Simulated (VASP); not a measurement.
K: single point with r2SCAN

Crystal: K.

```
K
1.0
     3.94816    0.00000    0.00000
     0.00000    3.94816    0.00000
     0.00000    0.00000    4.86374
K
1
Cartesian
  0.0000 0.0000 0.0000
```

| Quantity | Value |
| --- | --- |
| Program | VASP 6.6.1 |
| Task | single point |
| Functional | r2SCAN |
| Potentials or basis | VASP PAW PBE potentials, release 64 (K_sv) |
| Cutoff | 520 eV |
| k mesh | 12 × 12 × 12 |
| Occupations | gaussian, width 0.15 eV |
| Spin | no spin polarisation |
| Dipole correction | no |
| Further INCAR settings | ALGO = Normal; EDIFF = 1e-06; NBANDS = 10 |

| Property | Result |
| --- | --- |
| Pressure | 0.3 GPa |
| Band gap on the k mesh | zero (an odd number of electrons rules out a gap without spin polarisation) |

Stress tensor (GPa, compression positive):
```
 1.05  0.00  0.00
 0.00  1.05  0.00
 0.00  0.00 -1.11
```

Levels at points of the mesh, in eV from the Fermi level:
```
           k point  band 2  band 3  band 4  band 5  band 6  band 7
(0.00, 0.00, 0.00)  -16.64  -16.62  -16.62   -2.26    2.64    3.38
(0.50, 0.00, 0.00)  -16.80  -16.62  -16.60    0.35    0.53    3.89
(0.50, 0.50, 0.00)  -16.78  -16.78  -16.61    1.15    3.17    3.17
(0.00, 0.00, 0.50)  -16.67  -16.62  -16.62   -0.59   -0.35    3.62
(0.50, 0.00, 0.50)  -16.80  -16.65  -16.60    1.12    1.95    2.26
(0.50, 0.50, 0.50)  -16.77  -16.77  -16.63    1.82    2.84    2.84
```

It took 6.7 min on 1 thread of Intel(R) Xeon(R) Platinum 8488C (Sapphire Rapids), on a shared host, peak memory 0.28 GiB.

Caveat: the PAW data sets were made with another functional, which shifts forces and pressure a little.
